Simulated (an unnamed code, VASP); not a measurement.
**One calculation of PtS2, two programs**

INCAR

```
SYSTEM = PtS2
  ALGO = Normal
  DIPOL = 0.5 0.5 0.500
  EDIFF = 1E-6
  ENCUT = 520
  GGA = PE
  IDIPOL = 3
  ISIF = 2
  ISMEAR = 0
  IVDW = 12
  LASPH = .True.
  LCHARG = .True.
  LDIPOL = .True.
  LELF = .True.
  LREAL = .False.
  LVACPOTAV = .True.
  LVHAR = .True.
  LWAVE = .False.
  NBANDS = 18
  NELM = 60
  PREC = Accurate
  SIGMA = 0.02
```

The input KPOINTS:

```
k-points
0
Gamma
  9 9 1
  0 0 0
```

POSCAR

```
PtS2
1.0
    3.6830000000      0.0000000000      0.0000000000
   -1.8415000000      3.1895715621      0.0000000000
    0.0000000000      0.0000000000     30.8254864268
S Pt
2 1
Direct
    0.6666666667      0.3333333333      0.4611198350
    0.3333333333      0.6666666667      0.5388801650
    0.0000000000      0.0000000000      0.5000000000
```

Input for the unnamed code:

```yaml
crystal:
  lattice:
    - [3.683, 0.0, 0.0]
    - [-1.8415, 3.1895715621, 0.0]
    - [0.0, 0.0, 30.8254864268]
  atoms:
    - { symbol: S, position: [0.6666666667, 0.3333333333, 0.461119835] }
    - { symbol: Pt, position: [0.0, 0.0, 0.5] }
    - { symbol: S, position: [0.3333333333, 0.6666666667, 0.538880165] }
  periodic: [true, true, false]
basis:
  ecutwfc: 420
kpoints:
  mp_grid: { grid: [9, 9, 1] }
hamiltonian:
  xc: pbe
  dispersion: d3bj
scf:
  occupations: { method: gaussian, width: 0.02 }
output:
  forces: true
  stress: true
  eigenvalues: true
```

Alike in both runs: task single point; functional PBE; dispersion D3(BJ); k mesh 9 × 9 × 1; occupations gaussian, width 0.02 eV; no spin polarisation.

|  | VASP | unnamed code |
| --- | --- | --- |
| version | VASP 6.6.1 | unnamed code |
| potentials or method | VASP PAW PBE potentials, release 64 (S, Pt) | scalar-relativistic, plane waves, PAW |
| plane-wave cutoff (eV) | 520 | 420 |
| valence electrons in the cell | 22 | 30 |

|  | VASP | unnamed code | unnamed code less VASP |
| --- | --- | --- | --- |
| gap on the k mesh at the Fermi level (eV) | 1.67 | 1.66 | -0.002 |
| least direct gap on the mesh (eV) | 1.68 | 1.68 | -0.001 |
| rms of the force components (eV/Å) | 0.195 | 0.181 | -0.0144 |

VASP's potentials hold 22 valence electrons a cell and the unnamed code's 30, so a difference there can come from the potentials and not from the codes.

Neither program's run includes spin-orbit coupling.

How long it took:

|  | unnamed code | VASP |
| --- | --- | --- |
| wall time | 5.9 s | not given |
| run on | 1 thread | 1 core |
| processor | Arm Neoverse V1 | Intel Xeon Platinum 8559C (Emerald Rapids) |
| launch command | `dft run input.yaml --threads 1 --pin off --max-ram 3072MiB --backend cpu --events-out ev --progress --plain --runs-dir out` | `mpirun -np 1 vasp_std > vasp.out` |

Each run was timed once on a shared host, so it is rough. A time includes anything else that the run computed. The unnamed code was a development build.
